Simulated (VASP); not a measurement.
# Er3Se (P4/mmm) in VASP: a series of runs, part 3 of 3

VASP 6.6.1.

## (5) Single point, PBE

Input file INCAR:

```
PREC = Accurate
ENCUT = 500
EDIFF = 1E-6
ISMEAR = 0
SIGMA = 0.1
LREAL = False
LASPH = True
NELM = 200
ALGO = Normal
ISIF = 2
LWAVE = False
LCHARG = False
GGA = PE
NBANDS = 24
GGA_COMPAT = False
LMAXMIX = 6
```

Input file KPOINTS:

```
regular mesh
0
Gamma
  14 14 6
```

Input file POSCAR:

```
Er3Se
1.0
    3.5549159240      0.0000000000      0.0000000000
    0.0000000000      3.5549159240      0.0000000000
    0.0000000000      0.0000000000      8.3834343818
Er Se
3 1
Direct
    0.5000000000      0.5000000000      0.7891404784
    0.0000000000      0.0000000000      0.5000000000
    0.5000000000      0.5000000000      0.2108595216
    0.0000000000      0.0000000000      0.0000000000
```

Potentials or basis: VASP PAW PBE potentials, release 64 (Er_3, Se), 4f in core.

Launch:

```console
cat potpaw_PBE.64/Er_3/POTCAR potpaw_PBE.64/Se/POTCAR > POTCAR
mpirun -np 1 vasp_std > vasp.out
```

OUTCAR:

```text
PREC = Accurate
   ENCUT = 500
   EDIFF = 1E-6
   ISMEAR = 0
   LREAL = False
   LASPH = True
   NELM = 200
   ISIF = 2
   GGA = PE

 ion  position               nearest neighbor table
   1  0.500  0.500  0.789-   4 3.07   4 3.07   4 3.07   4 3.07   2 3.49   2 3.49   2 3.49   2 3.49
                             3 3.54
   2  0.000  0.000  0.500-   1 3.49   3 3.49   1 3.49   3 3.49   1 3.49   3 3.49   1 3.49   3 3.49

   3  0.500  0.500  0.211-   4 3.07   4 3.07   4 3.07   4 3.07   2 3.49   2 3.49   2 3.49   2 3.49
                             1 3.54
   4  0.000  0.000  0.000-   1 3.07   3 3.07   1 3.07   3 3.07   1 3.07   3 3.07   1 3.07   3 3.07

  LATTYP: Found a simple tetragonal cell.
 ALAT       =     3.5549159240
 C/A-ratio  =     2.3582651632

  Lattice vectors:

 A1 = (   3.5549159240,   0.0000000000,   0.0000000000)
 A2 = (   0.0000000000,   3.5549159240,   0.0000000000)
 A3 = (   0.0000000000,   0.0000000000,   8.3834343818)

Analysis of symmetry for initial positions (statically):
=====================================================================
 Subroutine PRICEL returns:
 Original cell was already a primitive cell.

[... 175 lines left out ...]

 val. band max:        4.1687945189   @ k =   0.1429   0.1429   0.1667
 cond. band min:       4.1801488580   @ k =   0.2143   0.2143   0.5000
 fundamental gap:      0.0113543391
 Fermi energy:         4.1740537047

 k-point     1 :       0.0000    0.0000    0.0000
  band No.  band energies     occupation
      1     -21.0887      2.00000
      2     -20.9578      2.00000
      3     -20.8067      2.00000
      4     -20.8067      2.00000
      5     -20.7796      2.00000
      6     -20.7796      2.00000
[... 637 lines left out ...]
     23       7.5089      0.00000
     24       7.6230      0.00000

 [... further k-points ...]

------------------------ aborting loop because EDIFF is reached ----------------------------------------

  FORCE on cell =-STRESS in cart. coord.  units (eV):
  Direction    XX          YY          ZZ          XY          YZ          ZX
  --------------------------------------------------------------------------------------
  -------------------------------------------------------------------------------------
  Total        0.4113836      0.4113836      0.3932489      0.0000000      0.0000000      0.0000000
  in kB        6.2212401      6.2212401      5.9469932      0.0000000      0.0000000      0.0000000
  external PRESSURE =       6.1298245 kB  Pullay stress =       0.0000000 kB

 VOLUME and BASIS-vectors are now :
 -----------------------------------------------------------------------------
  energy-cutoff  :      500.00
  volume of cell :      105.95
      direct lattice vectors                 reciprocal lattice vectors
     3.554915924  0.000000000  0.000000000     0.281300605  0.000000000  0.000000000
     0.000000000  3.554915924  0.000000000     0.000000000  0.281300605  0.000000000
     0.000000000  0.000000000  8.383434382     0.000000000  0.000000000  0.119282856

 POSITION                                       TOTAL-FORCE (eV/Angst)
 -----------------------------------------------------------------------------------
      1.77746      1.77746      6.61571        -0.000000     -0.000000     -0.011429
      0.00000      0.00000      4.19172         0.000000      0.000000      0.000000
      1.77746      1.77746      1.76773         0.000000     -0.000000      0.011429
      0.00000      0.00000      0.00000         0.000000      0.000000      0.000000
 -----------------------------------------------------------------------------------
    total drift:                                0.000000      0.000000     -0.000000

  FREE ENERGIE OF THE ION-ELECTRON SYSTEM (eV)
  ---------------------------------------------------
  free  energy   TOTEN  =       -19.6836175821 eV

  energy  without entropy=      -19.6630798521  energy(sigma->0) =      -19.67334872
```

OSZICAR:

```text
N       E                     dE             d eps       ncg     rms          rms(c)
DAV:   1     0.156487699469E+03    0.15649E+03   -0.13904E+04 11712   0.131E+03
DAV:   2    -0.464032336503E+01   -0.16113E+03   -0.15253E+03 11712   0.646E+02
DAV:   3    -0.192056246579E+02   -0.14565E+02   -0.13588E+02 12576   0.119E+02
DAV:   4    -0.199316437826E+02   -0.72602E+00   -0.70293E+00 11768   0.267E+01
DAV:   5    -0.199720553497E+02   -0.40412E-01   -0.39560E-01 11944   0.881E+00    0.327E+01
DAV:   6    -0.196797247774E+02    0.29233E+00   -0.11681E+00 13336   0.144E+01    0.174E+01
DAV:   7    -0.197153880536E+02   -0.35663E-01   -0.42951E-01 12552   0.573E+00    0.558E+00
DAV:   8    -0.196842967023E+02    0.31091E-01   -0.11413E-01 12896   0.358E+00    0.400E-01
DAV:   9    -0.196836779730E+02    0.61873E-03   -0.14841E-02 11912   0.128E+00    0.168E-01
DAV:  10    -0.196836393976E+02    0.38575E-04   -0.13576E-03 12672   0.523E-01    0.894E-02
DAV:  11    -0.196836162683E+02    0.23129E-04   -0.21636E-04 11624   0.122E-01    0.458E-02
DAV:  12    -0.196836179870E+02   -0.17188E-05   -0.24835E-05 11872   0.719E-02    0.129E-02
DAV:  13    -0.196836175821E+02    0.40494E-06   -0.14010E-06  6936   0.221E-02
   1 F= -.19683618E+02 E0= -.19673349E+02  d E =-.205377E-01
```

stdout:

```text
POSCAR found type information on POSCAR ErSe
 POSCAR found :  2 types and       4 ions
 scaLAPACK will be used
 LDA part: xc-table for (Slater+PW92), standard interpolation
 POSCAR, INCAR and KPOINTS ok, starting setup
 FFT: planning ... GRIDC
 FFT: planning ... GRID_SOFT
 FFT: planning ... GRID
 WAVECAR not read
 entering main loop
```

It took 7 min on 1 thread of AMD EPYC 7R43 (Zen 3), shared host; peak memory 0.4 GiB.

Results:

- Free energy: -19.6836 eV
- Pressure: 0.6 GPa
- Largest force: 0.011 eV/Å
- Band gap on the k mesh: zero (an odd number of electrons rules out a gap without spin polarisation)

Forces in eV/Å, atoms in the order of the input:
```
Er   0.000  0.000 -0.011
Er   0.000  0.000  0.000
Er   0.000  0.000  0.011
Se   0.000  0.000  0.000
```

Levels at points of the mesh, in eV from the Fermi level:
```
           k point  band 15  band 16  band 17  band 18  band 19  band 20
(0.00, 0.00, 0.00)    -1.64    -1.10    -0.02     0.50     1.05     1.36
(0.50, 0.00, 0.00)    -2.03    -0.45     0.23     0.54     1.17     1.43
(0.50, 0.50, 0.00)    -0.92    -0.47    -0.47     0.91     1.03     1.03
(0.00, 0.00, 0.50)    -2.17    -0.74    -0.68     0.14     0.70     1.52
(0.50, 0.00, 0.50)    -1.70    -0.87     0.09     0.55     0.87     1.55
(0.50, 0.50, 0.50)    -0.35    -0.32    -0.32     0.15     0.69     0.69
```

Caveat: spin-orbit coupling is left out, which moves the levels of the heavy elements; the 4f electrons are frozen in the core, so they carry no moment and show no levels; the run has no spin polarisation. With open d or f shells a metallic result of PBE can be an artefact of self-interaction; +U or a hybrid may open a gap.

## (6) Relaxation of cell and atoms, PBE

Input file INCAR:

```
PREC     = Accurate       # precision mode
ENCUT    = 500            # plane-wave cutoff, eV
EDIFF    = 1E-7           # SCF threshold, eV
ISMEAR   = 0              # smearing method
SIGMA    = 0.1            # smearing width, eV
LREAL    = False          # projectors in reciprocal space
LASPH    = True           # aspherical terms in the spheres
NELM     = 200            # most SCF steps
ALGO     = Normal         # electronic algorithm
ISIF     = 3              # what is computed and relaxed
LWAVE    = False          # write WAVECAR
LCHARG   = False          # write CHGCAR
GGA      = PE             # functional
IBRION   = 2              # ionic algorithm
NSW      = 100            # ionic steps
EDIFFG   = -0.01          # ionic threshold
GGA_COMPAT= False        
NELMIN   = 4            
LMAXMIX  = 6              # l up to which the mixer works
```

KPOINTS is that of step 5.

Input file POSCAR:

```
Er3Se
1.0
    3.5643650912      0.0000000000      0.0000000000
    0.0000000000      3.5643650912      0.0000000000
    0.0000000000      0.0000000000      8.3263305170
Er Se
3 1
Direct
    0.5000000000      0.5000000000      0.7889656635
    0.0000000000      0.0000000000      0.5000000000
    0.5000000000      0.5000000000      0.2110343365
    0.0000000000      0.0000000000      0.0000000000
```

Potentials or basis: VASP PAW PBE potentials, release 64 (Er_3, Se), 4f in core.

Launch:

```console
cat potpaw_PBE.64/Er_3/POTCAR potpaw_PBE.64/Se/POTCAR > POTCAR
mpirun -np 1 vasp_std > vasp.out
```

It took 26 min on 1 thread of AMD EPYC 7R43 (Zen 3), shared host; peak memory 0.39 GiB.

The run converged. Its results:

- Free energy: -19.6859 eV
- Relaxed volume: 26.79 Å³/atom
- Relaxed cell: a = 3.565 Å, b = 3.565 Å, c = 8.434 Å, α = 90.00°, β = 90.00°, γ = 90.00°
- Space group after relaxing (to 0.1 Å): P4/mmm (No. 123)
- Energy gained by relaxing: 0.8 meV/atom
- Ionic steps: 7
- Pressure after relaxing: 0.0 GPa
- Band gap on the k mesh: zero (an odd number of electrons rules out a gap without spin polarisation)

Step by step:
```csv
step,energy change (eV),largest force (eV/Å),pressure (GPa),volume (Å³)
1,0.0000,0.0256,0.62,105.78
2,-0.0025,0.0001,-0.17,107.35
3,-0.0026,0.0043,-0.04,107.07
4,-0.0030,0.0044,-0.02,107.08
5,-0.0033,0.0236,0.01,107.12
6,-0.0033,0.0153,0.00,107.14
7,-0.0034,0.0013,0.00,107.18
```

Final structure:
```
Er Se
1.0
     3.56484    0.00000    0.00000
     0.00000    3.56484    0.00000
     0.00000    0.00000    8.43391
Er Se
3 1
Direct
  0.50000 0.50000 0.78923
  0.00000 0.00000 0.50000
  0.50000 0.50000 0.21077
  0.00000 0.00000 0.00000
```

Levels at points of the mesh, in eV from the Fermi level:
```tsv
k point	band 13	band 14	band 15	band 16	band 17	band 18	band 19	band 20
(0.00, 0.00, 0.00)	-2.55	-2.55	-1.63	-1.07	-0.02	0.44	1.05	1.31
(0.50, 0.00, 0.00)	-2.27	-2.24	-2.02	-0.48	0.23	0.51	1.17	1.40
(0.50, 0.50, 0.00)	-4.43	-1.82	-0.91	-0.46	-0.46	0.89	1.01	1.01
(0.00, 0.00, 0.50)	-2.55	-2.55	-2.20	-0.72	-0.66	0.13	0.67	1.49
(0.50, 0.00, 0.50)	-2.25	-2.12	-1.70	-0.87	0.07	0.54	0.86	1.54
(0.50, 0.50, 0.50)	-4.57	-1.29	-0.35	-0.32	-0.32	0.14	0.67	0.67
```

Caveat: spin-orbit coupling is left out, which moves the levels of the heavy elements; the 4f electrons are frozen in the core, so they carry no moment and show no levels; the run has no spin polarisation.

## (7) Overview

```csv
task,cell,k mesh,gap on the mesh (eV),pressure (GPa),relaxed volume (Å³/atom),largest force (eV/Å)
single point,"a = 3.564, b = 3.564, c = 8.326 Å, 4 atoms, atomic positions A",6 × 6 × 2,none,0.8,-,0.01
single point,"a = 3.654, b = 3.654, c = 9.543 Å, 4 atoms, atomic positions B",6 × 6 × 2,none,-6.1,-,1.14
relaxation of cell and atoms,"relaxed from a = 3.654, b = 3.654, c = 9.543 Å, 4 atoms, atomic positions B",6 × 6 × 2,none,0.0,26.78,0.03
single point,"a = 3.555, b = 3.555, c = 8.383 Å, 4 atoms, atomic positions C",14 × 14 × 6,none,0.6,-,0.01
relaxation of cell and atoms,"relaxed from a = 3.564, b = 3.564, c = 8.326 Å, 4 atoms, atomic positions A",14 × 14 × 6,none,0.0,26.79,-
```

Alike in all rows: level PBE; potentials or basis VASP PAW PBE potentials, release 64 (Er_3, Se), 4f in core; no spin polarisation; cutoff (eV) 500; smearing gaussian 0.1 eV.

Caveats: some runs use coarse meshes; spin-orbit coupling is left out, which moves the levels of the heavy elements; the 4f electrons are frozen in the core, so they carry no moment and show no levels; the run has no spin polarisation; the stress differs along the axes, from -10 to -4 GPa (at least some runs); forces of over 1 eV/Å act on the atoms, so gaps and moduli don't describe the material at rest (at least some runs); the volume moved by over 15 % at a fixed basis, so the end points are rough (at least some runs).

Total energies depend on the potentials used, so only differences within one code and one set of settings carry meaning.

The gap in the log of VASP goes by the Fermi energy; the results here count the filled bands.